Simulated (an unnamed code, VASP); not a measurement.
**KSbF3 in VASP and in the unnamed code**

```
K Sb F
1.0
     4.73691    0.00000    0.00000
     0.00000    4.73691    0.00000
     0.00000    0.00000    4.73691
K Sb F
1 1 3
Cartesian
  0.0000 0.0000 0.0000
  2.3685 2.3685 2.3685
  2.3685 2.3685 0.0000
  0.0000 2.3685 2.3685
  2.3685 0.0000 2.3685
```

Alike in both runs: task electric field gradients; functional PBE; k mesh 8 × 8 × 8; occupations fermi-dirac, width 0.15 eV; no spin polarisation.

|  | VASP | unnamed code |
| --- | --- | --- |
| version | VASP 6.6.1 | unnamed code |
| potentials or method | VASP PAW PBE potentials, release 64 (K_sv, Sb, F) | scalar-relativistic, plane waves, PAW |
| plane-wave cutoff (eV) | 520 | 420 |
| valence electrons in the cell | 35 | 45 |

VASP gave:

| Item | Value |
| --- | --- |
| gap on the k mesh at the Fermi level (eV) | none |
| pressure (GPa) | -0.5 |
| size of Vzz on the site where it differs most (V/Å²) | 100.0 |

Q: Estimate the unnamed code's values.

A: gap on the k mesh at the Fermi level (eV): none; pressure (GPa): 0.0; size of Vzz on the site where it differs most (V/Å²): 98.4.

A gap of «none» marks a metal or a gap that the smearing closes. VASP's potentials hold 35 valence electrons a cell and the unnamed code's 45, so a difference there can come from the potentials and not from the codes.

Spin-orbit coupling is off throughout.
